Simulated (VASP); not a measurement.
# AlNi3 in VASP: notebook, part 3 of 4

VASP 6.6.1.

### Step 5. Single point, PBEsol, collinear spin, ferromagnetic start (biaxial strain in the a-b plane: -2.0 %, then relaxed in part)

INCAR reads:

```
SYSTEM = AlNi3
PREC = Accurate ; ENCUT = 520
EDIFF = 1E-6 ; ISMEAR = 0
SIGMA = 0.1 ; LREAL = .FALSE.
LASPH = .TRUE. ; NELM = 150
ALGO = Normal ; ISIF = 2
LWAVE = .FALSE. ; LCHARG = .FALSE.
ISPIN = 2 ; MAGMOM = 0 0.28 0.28 0.28
LORBIT = 11 ; LMAXMIX = 4
GGA = PS ; NBANDS = 28
```

KPOINTS reads:

```
regular mesh
0
G
  14 14 14
  0 0 0
```

POSCAR reads:

```
AlNi3
1.0
    3.4487104629      0.0000000000      0.0000000000
    0.0000000000      3.4487104629      0.0000000000
    0.0000000000      0.0000000000      3.6050446675
Al Ni
1 3
Direct
    0.0000000000      0.0000000000      0.0000000000
    0.0000000000      0.5000000000      0.5000000000
    0.5000000000      0.0000000000      0.5000000000
    0.5000000000      0.5000000000      0.0000000000
```

Potentials or basis: VASP PAW PBE potentials, release 64 (Al, Ni).

On the command line:

```console
cat potpaw_PBE.64/Al/POTCAR potpaw_PBE.64/Ni/POTCAR > POTCAR
mpirun -np 1 vasp_std > vasp.out
```

OUTCAR:

```text
SYSTEM = AlNi3
   PREC = Accurate
   ENCUT = 520
   EDIFF = 1E-6
   ISMEAR = 0
   LREAL = .FALSE.
   LASPH = .TRUE.
   NELM = 150
   ISIF = 2
   ISPIN = 2
   LORBIT = 11
   GGA = PS

 ion  position               nearest neighbor table
   1  0.000  0.000  0.000-   4 2.44   4 2.44   4 2.44   4 2.44   3 2.49   2 2.49   3 2.49   2 2.49
                             3 2.49   2 2.49   3 2.49   2 2.49
   2  0.000  0.500  0.500-   3 2.44   3 2.44   3 2.44   3 2.44   4 2.49   1 2.49   1 2.49   1 2.49
                             4 2.49   4 2.49   4 2.49   1 2.49
   3  0.500  0.000  0.500-   2 2.44   2 2.44   2 2.44   2 2.44   4 2.49   1 2.49   4 2.49   4 2.49
                             1 2.49   4 2.49   1 2.49   1 2.49
   4  0.500  0.500  0.000-   1 2.44   1 2.44   1 2.44   1 2.44   3 2.49   2 2.49   3 2.49   3 2.49
                             3 2.49   2 2.49   2 2.49   2 2.49

  LATTYP: Found a simple tetragonal cell.
 ALAT       =     3.4487104629
 C/A-ratio  =     1.0453312060

  Lattice vectors:

 A1 = (   3.4487104629,   0.0000000000,   0.0000000000)
 A2 = (   0.0000000000,   3.4487104629,   0.0000000000)
 A3 = (   0.0000000000,   0.0000000000,   3.6050446675)

Analysis of symmetry for initial positions (statically):
=====================================================================
 Subroutine PRICEL returns:
 Original cell was already a primitive cell.

 Routine SETGRP: Setting up the symmetry group for a
 simple tetragonal supercell.

 Subroutine GETGRP returns: Found 16 space group operations
 (whereof 16 operations were pure point group operations)
 out of a pool of 16 trial point group operations.

The static configuration has the point symmetry D_4h.

Analysis of symmetry for dynamics (positions and initial velocities):
=====================================================================
 Subroutine PRICEL returns:
 Original cell was already a primitive cell.

 Routine SETGRP: Setting up the symmetry group for a
 simple tetragonal supercell.

 Subroutine GETGRP returns: Found 16 space group operations
 (whereof 16 operations were pure point group operations)
 out of a pool of 16 trial point group operations.

The dynamic configuration has the point symmetry D_4h.

Analysis of structural, dynamic, and magnetic symmetry:
=====================================================================
 Subroutine PRICEL returns:
 Original cell was already a primitive cell.

 Routine SETGRP: Setting up the symmetry group for a
 simple tetragonal supercell.

 Subroutine GETGRP returns: Found 16 space group operations
 (whereof 16 operations were pure point group operations)
 out of a pool of 16 trial point group operations.

The overall configuration has the point symmetry D_4h.

 Subroutine INISYM returns: Found 16 space group operations
 (whereof 16 operations are pure point group operations),
 and found     1 'primitive' translations

----------------------------------------------------------------------------------------

                                     Primitive cell

  volume of cell :      42.8770

  direct lattice vectors                    reciprocal lattice vectors
     3.448710463  0.000000000  0.000000000     0.289963455  0.000000000  0.000000000
     0.000000000  3.448710463  0.000000000     0.000000000  0.289963455  0.000000000
     0.000000000  0.000000000  3.605044668     0.000000000  0.000000000  0.277389073

  length of vectors
     3.448710463  3.448710463  3.605044668     0.289963455  0.289963455  0.277389073

[... 89 lines left out ...]
   NFREE  =      0    steps in history (QN), initial steepest desc. (CG)
   ISIF   =      2    stress and relaxation
   ISYM   =      2    0-nonsym 1-usesym 2-fastsym
   POTIM  = 0.5000    time-step for ionic-motion
   TEBEG  =    0.0;   TEEND  =   0.0 temperature during run
   PSTRESS=    0.0 pullay stress
   NELECT =      33.0000    total number of electrons
   NUPDOWN=      -1.0000    fix difference up-down
   EMIN   =  10.00;   EMAX   =-10.00  energy-range for DOS
   EFERMI =   0.00;   METHOD = LEGACY
   ISMEAR =     0;   SIGMA  =   0.10  broadening in eV -4-tet -1-fermi 0-gaus
   EFERMI_NEDOS =   21; number of points for ismear=-14 and -15
   IALGO  =     38    algorithm
   IMIX   =      4    mixing-type and parameters
     AMIX     =   0.40;   BMIX     =  1.00
     AMIX_MAG =   1.60;   BMIX_MAG =  1.00
  volume/ion in A,a.u.               =      10.72        72.34
  Fermi-wavevector in a.u.,A,eV,Ry     =   1.500277  2.835112 30.624414  2.250831
  Thomas-Fermi vector in A             =   2.611798
   LORBIT       =     11    0 simple, 1 ext, 2 COOP (PROOUT), +10 PAW based schemes
   GGA     = PS    functional components
   LHFCALC =     F    Hartree Fock is set to
   AEXX    =    0.0000 exact exchange contribution
   IVDW    =     0    specifies the selected vdW correction
   LEPSILON=     F    determine dielectric tensor
   LRPA    =     F    only Hartree local field effects (RPA)
 spin polarized calculation
 Gauss-broadening in eV      SIGMA  =   0.10
  energy-cutoff  :      520.00
  volume of cell :       42.88
 maximum number of plane-waves:      1189
 NGX is ok and might be reduce to    28

 number of electron      33.0000004 magnetization       0.5984610

 Free energy of the ion-electron system (eV)
  ---------------------------------------------------
  ext. energy  EPLUGINS =         0.00000000
  ---------------------------------------------------
  free energy    TOTEN  =       -24.27288417 eV

  energy without entropy =      -24.25396283  energy(sigma->0) =      -24.26342350

 E-fermi :  10.0398     XC(G=0): -13.1110

 val. band max:       10.0392489485   @ k =   0.2143   0.0000   0.4286
 cond. band min:      10.0413453050   @ k =   0.2857   0.2143   0.0714
 fundamental gap:      0.0020963565
 Fermi energy:        10.0397935810

 spin component 1

 k-point     1 :       0.0000    0.0000    0.0000
  band No.  band energies     occupation
      1      -0.2731      1.00000
      2       5.4451      1.00000
      3       6.1128      1.00000
      4       6.1911      1.00000
      5       6.5413      1.00000
      6       6.5413      1.00000
[... 733 lines left out ...]
     27      24.8810      0.00000
     28      25.2749      0.00000

 [... further k-points ...]

 spin component 2

 k-point     1 :       0.0000    0.0000    0.0000
  band No.  band energies     occupation
      1      -0.2891      1.00000
      2       5.5243      1.00000
      3       6.2430      1.00000
      4       6.3163      1.00000
      5       6.7663      1.00000
      6       6.7663      1.00000
[... 733 lines left out ...]
     27      24.8977      0.00000
     28      25.3058      0.00000

 [... further k-points ...]

------------------------ aborting loop because EDIFF is reached ----------------------------------------

  FORCE on cell =-STRESS in cart. coord.  units (eV):
  Direction    XX          YY          ZZ          XY          YZ          ZX
  --------------------------------------------------------------------------------------
  -------------------------------------------------------------------------------------
  Total        1.4170195      1.4170195      0.0479496      0.0000000     -0.0000000     -0.0000000
  in kB       52.9495509     52.9495509      1.7917240      0.0000000     -0.0000000     -0.0000000
  external PRESSURE =      35.8969419 kB  Pullay stress =       0.0000000 kB

 VOLUME and BASIS-vectors are now :
 -----------------------------------------------------------------------------
  energy-cutoff  :      520.00
  volume of cell :       42.88
      direct lattice vectors                 reciprocal lattice vectors
     3.448710463  0.000000000  0.000000000     0.289963455  0.000000000  0.000000000
     0.000000000  3.448710463  0.000000000     0.000000000  0.289963455  0.000000000
     0.000000000  0.000000000  3.605044668     0.000000000  0.000000000  0.277389073

 POSITION                                       TOTAL-FORCE (eV/Angst)
 -----------------------------------------------------------------------------------
      0.00000      0.00000      0.00000         0.000000      0.000000      0.000000
      0.00000      1.72436      1.80252         0.000000      0.000000      0.000000
      1.72436      0.00000      1.80252         0.000000      0.000000      0.000000
      1.72436      1.72436      0.00000         0.000000      0.000000      0.000000
 -----------------------------------------------------------------------------------
    total drift:                                0.000000      0.000000      0.000000

  FREE ENERGIE OF THE ION-ELECTRON SYSTEM (eV)
  ---------------------------------------------------
  free  energy   TOTEN  =       -24.2728841652 eV

  energy  without entropy=      -24.2539628294  energy(sigma->0) =      -24.26342350

 total charge

# of ion       s       p       d       tot
------------------------------------------
    1        0.412   0.413   0.000   0.825
    2        0.519   0.568   8.403   9.490
    3        0.519   0.568   8.403   9.490
    4        0.520   0.568   8.417   9.505
--------------------------------------------------
tot          1.970   2.117  25.223  29.310

 magnetization (x)

# of ion       s       p       d       tot
------------------------------------------
    1       -0.000  -0.006   0.000  -0.007
    2       -0.002  -0.007   0.222   0.212
    3       -0.002  -0.007   0.222   0.212
    4       -0.002  -0.007   0.215   0.205
--------------------------------------------------
tot         -0.007  -0.027   0.658   0.623
```

stdout:

```text
POSCAR found type information on POSCAR AlNi
 POSCAR found :  2 types and       4 ions
 scaLAPACK will be used
 -----------------------------------------------------------------------------
|                                                                             |
|                                                                             |
|     You enforced a specific xc type in the INCAR file but a different       |
|     I HOPE YOU KNOW WHAT YOU ARE DOING!                                     |
|                                                                             |
 -----------------------------------------------------------------------------

 LDA part: xc-table for (Slater+PW92), standard interpolation
 POSCAR, INCAR and KPOINTS ok, starting setup
 FFT: planning ... GRIDC
 FFT: planning ... GRID_SOFT
 FFT: planning ... GRID
 WAVECAR not read
 entering main loop
```

Run time: 17 min. Hardware: 1 thread of Oxide Virtual Turin-like, shared host; peak memory 0.51 GiB.

What came out:

* Free energy: -24.2729 eV
* Pressure: 3.6 GPa
* Net moment: 0.60 μB per cell
* Site moments: Al -0.01; Ni +0.21, +0.20 (each value once) μB
* Valence electrons inside the program's atomic spheres: Al 0.82; Ni 9.49, 9.51 (each value once)

Stress tensor (GPa, compression positive):
```
5.29 0.00 0.00
0.00 5.29 0.00
0.00 0.00 0.18
```

Levels at points of the mesh, in eV from the Fermi level:
Spin up:
```csv
k point,band 15,band 16,band 17,band 18,band 19,band 20
"(0.00, 0.00, 0.00)",-0.07,0.11,0.24,1.21,1.21,6.39
"(0.50, 0.00, 0.00)",-1.06,-0.54,-0.07,5.26,5.45,6.06
"(0.50, 0.50, 0.00)",-0.92,-0.90,-0.56,1.07,1.07,8.02
"(0.00, 0.00, 0.50)",-1.08,-0.39,0.11,5.72,5.72,5.92
"(0.50, 0.00, 0.50)",-1.03,-1.02,-0.60,0.89,0.90,8.47
"(0.50, 0.50, 0.50)",-0.98,-0.28,-0.26,-0.17,-0.17,3.76
```
Spin down:
```
           k point  band 12  band 13  band 14  band 15  band 16  band 17  band 18  band 19  band 20  band 21
(0.00, 0.00, 0.00)    -0.28     0.01     0.22     0.27     0.27     0.45     1.19     1.19     6.47     7.22
(0.50, 0.00, 0.00)    -1.10    -1.01    -1.00    -0.86    -0.38     0.27     5.31     5.50     6.10     6.25
(0.50, 0.50, 0.00)    -1.12    -1.12    -1.08    -0.74    -0.59    -0.45     1.30     1.30     8.07     8.07
(0.00, 0.00, 0.50)    -1.20    -0.91    -0.91    -0.88    -0.21     0.45     5.77     5.77     5.97     5.97
(0.50, 0.00, 0.50)    -1.25    -1.17    -1.09    -0.86    -0.71    -0.48     1.12     1.14     8.51     8.76
(0.50, 0.50, 0.50)    -1.17    -1.17    -1.06    -0.82    -0.28     0.04     0.12     0.12     3.85     4.28
```

Caveat: the cell differs from its parent crystal (biaxial strain in the a-b plane: -2.0 %, then relaxed in part); the stress differs along the axes, from 0 to 5 GPa; the PAW data sets were made with another functional, which shifts forces and pressure a little.

[end of part 3 of 4]
